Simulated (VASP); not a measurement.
# WC (Amm2) in VASP: a series of runs, part 2 of 2

VASP 6.6.1. Earlier steps stand in the parts before.

### Step 3. Single point, PBEsol (atoms displaced along a vibrational mode)

The input, INCAR:

```
ALGO = Normal
EDIFF = 1E-6
ENCUT = 520
GGA = PS
ISIF = 2
ISMEAR = 0
LASPH = T
LCHARG = T
LELF = T
LREAL = F
LVHAR = T
LWAVE = F
NBANDS = 16
NELM = 60
PREC = Accurate
SIGMA = 0.15
```

The input, KPOINTS:

```
k-points
0
Gamma
  24 24 22
```

The input, POSCAR:

```
WC
1.0
    2.8984136670      0.0000000000      0.0000000000
   -1.4492068335      2.5100998663      0.0000000000
    0.0000000000      0.0000000000      2.8276119036
W C
1 1
Direct
   -0.0013014220     -0.0026028441      0.0000000000
    0.6865861928      0.3731723857      0.5000000000
```

Potentials or basis: VASP PAW PBE potentials, release 64 (W_sv, C).

Started as:

```
$ cat potpaw_PBE.64/W_sv/POTCAR potpaw_PBE.64/C/POTCAR > POTCAR
$ mpirun -np 1 vasp_std > vasp.out
```

OUTCAR:

```text
EDIFF = 1E-6
   ENCUT = 520
   GGA = PS
   ISIF = 2
   ISMEAR = 0
   LASPH = T
   LREAL = F
   NELM = 60
   PREC = Accurate

 ion  position               nearest neighbor table
   1  0.999  0.997  0.000-   2 2.11   2 2.11   2 2.23   2 2.23   2 2.23   2 2.23
   2  0.687  0.373  0.500-   1 2.11   1 2.11   1 2.23   1 2.23   1 2.23   1 2.23

  LATTYP: Found a hexagonal cell.
 ALAT       =     2.8984136670
 C/A-ratio  =     0.9755722366

  Lattice vectors:

 A1 = (   2.8984136670,   0.0000000000,   0.0000000000)
 A2 = (  -1.4492068335,   2.5100998663,   0.0000000000)
 A3 = (   0.0000000000,   0.0000000000,   2.8276119036)

Analysis of symmetry for initial positions (statically):
=====================================================================
 Subroutine PRICEL returns:
 Original cell was already a primitive cell.

 Routine SETGRP: Setting up the symmetry group for a
 hexagonal supercell.

 Subroutine GETGRP returns: Found  4 space group operations
 (whereof  4 operations were pure point group operations)
 out of a pool of 24 trial point group operations.

The static configuration has the point symmetry C_2v.

Analysis of symmetry for dynamics (positions and initial velocities):
=====================================================================
 Subroutine PRICEL returns:
 Original cell was already a primitive cell.

 Routine SETGRP: Setting up the symmetry group for a
 hexagonal supercell.

 Subroutine GETGRP returns: Found  4 space group operations
 (whereof  4 operations were pure point group operations)
 out of a pool of 24 trial point group operations.

The dynamic configuration has the point symmetry C_2v.

 Subroutine INISYM returns: Found  4 space group operations
 (whereof  4 operations are pure point group operations),
 and found     1 'primitive' translations

----------------------------------------------------------------------------------------

                                     Primitive cell

[... 110 lines left out ...]
     AMIX_MAG =   1.60;   BMIX_MAG =  1.00
  volume/ion in A,a.u.               =      10.29        69.41
  Fermi-wavevector in a.u.,A,eV,Ry     =   1.565820  2.958971 33.358675  2.451793
  Thomas-Fermi vector in A             =   2.668240
   LORBIT       =      0    0 simple, 1 ext, 2 COOP (PROOUT), +10 PAW based schemes
   GGA     = PS    functional components
   LHFCALC =     F    Hartree Fock is set to
   AEXX    =    0.0000 exact exchange contribution
   IVDW    =     0    specifies the selected vdW correction
   LEPSILON=     F    determine dielectric tensor
   LRPA    =     F    only Hartree local field effects (RPA)
 non-spin polarized calculation
 Gauss-broadening in eV      SIGMA  =   0.15
  energy-cutoff  :      520.00
  volume of cell :       20.57
 maximum number of plane-waves:       580
 NGX is ok and might be reduce to    24

 number of electron      18.0000001 magnetization

 Free energy of the ion-electron system (eV)
  ---------------------------------------------------
  ext. energy  EPLUGINS =         0.00000000
  ---------------------------------------------------
  free energy    TOTEN  =       -23.80555930 eV

  energy without entropy =      -23.80237375  energy(sigma->0) =      -23.80396652

 E-fermi :  11.0843     XC(G=0): -13.9729

 val. band max:       11.0810872450   @ k =   0.4583   0.0417   0.3636
 cond. band min:      11.0922852003   @ k =   0.0000   0.0000   0.0000
 fundamental gap:      0.0111979553
 Fermi energy:        11.0842632405

 k-point     1 :       0.0000    0.0000    0.0000
  band No.  band energies     occupation
      1     -62.8500      2.00000
      2     -26.8461      2.00000
      3     -26.7374      2.00000
      4     -26.7292      2.00000
      5      -3.4401      2.00000
      6       6.5951      2.00000
[... 433 lines left out ...]
      3     -26.9285      2.00000
      4     -26.7315      2.00000
      5      -0.1744      2.00000
      6       4.1363      2.00000
[... 8 lines left out ...]
     15      23.8029      0.00000
     16      28.6845      0.00000

 [... further k-points ...]

------------------------ aborting loop because EDIFF is reached ----------------------------------------

  FORCE on cell =-STRESS in cart. coord.  units (eV):
  Direction    XX          YY          ZZ          XY          YZ          ZX
  --------------------------------------------------------------------------------------
  -------------------------------------------------------------------------------------
  Total       -0.2772440      0.9497519      0.5729971      0.0000000      0.0000000      0.0000000
  in kB      -21.5924334     73.9689754     44.6264005      0.0000000      0.0000000      0.0000000
  external PRESSURE =      32.3343142 kB  Pullay stress =       0.0000000 kB

 VOLUME and BASIS-vectors are now :
 -----------------------------------------------------------------------------
  energy-cutoff  :      520.00
  volume of cell :       20.57
      direct lattice vectors                 reciprocal lattice vectors
     2.898413667  0.000000000  0.000000000     0.345016314  0.199195262  0.000000000
    -1.449206833  2.510099866  0.000000000     0.000000000  0.398390524  0.000000000
     0.000000000  0.000000000  2.827611904     0.000000000  0.000000000  0.353655323

 POSITION                                       TOTAL-FORCE (eV/Angst)
 -----------------------------------------------------------------------------------
      1.44921      2.50357      0.00000         0.000000      1.831584      0.000000
      1.44921      0.93670      1.41381        -0.000000     -1.831584      0.000000
 -----------------------------------------------------------------------------------
    total drift:                               -0.000000      0.000012     -0.000000

  FREE ENERGIE OF THE ION-ELECTRON SYSTEM (eV)
  ---------------------------------------------------
  free  energy   TOTEN  =       -23.8055592955 eV

  energy  without entropy=      -23.8023737475  energy(sigma->0) =      -23.80396652
```

OSZICAR:

```text
N       E                     dE             d eps       ncg     rms          rms(c)
DAV:   1     0.108866059263E+03    0.10887E+03   -0.93808E+03 60448   0.126E+03
DAV:   2    -0.234919822780E+02   -0.13236E+03   -0.12776E+03 71520   0.337E+02
DAV:   3    -0.267021285806E+02   -0.32101E+01   -0.31992E+01 67176   0.500E+01
DAV:   4    -0.267185483294E+02   -0.16420E-01   -0.16419E-01 78144   0.402E+00
DAV:   5    -0.267186663744E+02   -0.11805E-03   -0.11805E-03 66864   0.323E-01    0.339E+01
DAV:   6    -0.239059526487E+02    0.28127E+01   -0.53631E+00 74704   0.250E+01    0.946E+00
DAV:   7    -0.238393968773E+02    0.66556E-01   -0.38367E-01 63016   0.478E+00    0.648E+00
DAV:   8    -0.238065389644E+02    0.32858E-01   -0.62282E-02 69928   0.204E+00    0.889E-01
DAV:   9    -0.238057104301E+02    0.82853E-03   -0.25219E-03 66304   0.389E-01    0.116E-01
DAV:  10    -0.238055595548E+02    0.15088E-03   -0.26968E-04 76336   0.196E-01    0.427E-02
DAV:  11    -0.238055598679E+02   -0.31302E-06   -0.11673E-05 67616   0.330E-02    0.747E-03
DAV:  12    -0.238055592955E+02    0.57239E-06   -0.18612E-06 54536   0.113E-02
   1 F= -.23805559E+02 E0= -.23803967E+02  d E =-.318555E-02
```

Run time: 3.4 min. Hardware: 1 thread of Intel Xeon Platinum 8488C (Sapphire Rapids), shared host; peak memory 0.68 GiB.

What came out:

* Free energy: -23.8056 eV
* Pressure: 3.2 GPa
* Largest force: 1.832 eV/Å
* Band gap on the k mesh: zero (bands 9 and 10 overlap by 1.35 eV)

Forces on the atoms (eV/Å):
```
W    0.000  1.832  0.000
C    0.000 -1.832  0.000
```

Levels at points of the mesh, in eV from the Fermi level:
```csv
k point,band 7,band 8,band 9,band 10,band 11,band 12
"(0.00, 0.00, 0.00)",-3.52,-3.15,0.01,3.21,3.35,4.76
"(0.50, 0.00, 0.00)",-3.83,-3.54,-0.32,2.25,4.61,5.07
"(0.00, 0.50, 0.00)",-4.04,-3.66,-0.35,2.41,4.41,4.84
"(0.00, 0.00, 0.50)",-2.69,-1.35,-0.67,-0.64,3.50,3.74
"(0.50, 0.00, 0.50)",-4.62,-4.24,0.45,4.46,5.35,6.38
"(0.00, 0.50, 0.50)",-4.16,-3.92,-0.07,4.49,5.38,6.83
```

Caveat: the cell differs from its parent crystal (atoms displaced along a vibrational mode); the stress differs along the axes, from -2 to 7 GPa; the PAW data sets were made with another functional, which shifts forces and pressure a little; spin-orbit coupling is left out, which moves the levels of the heavy elements.
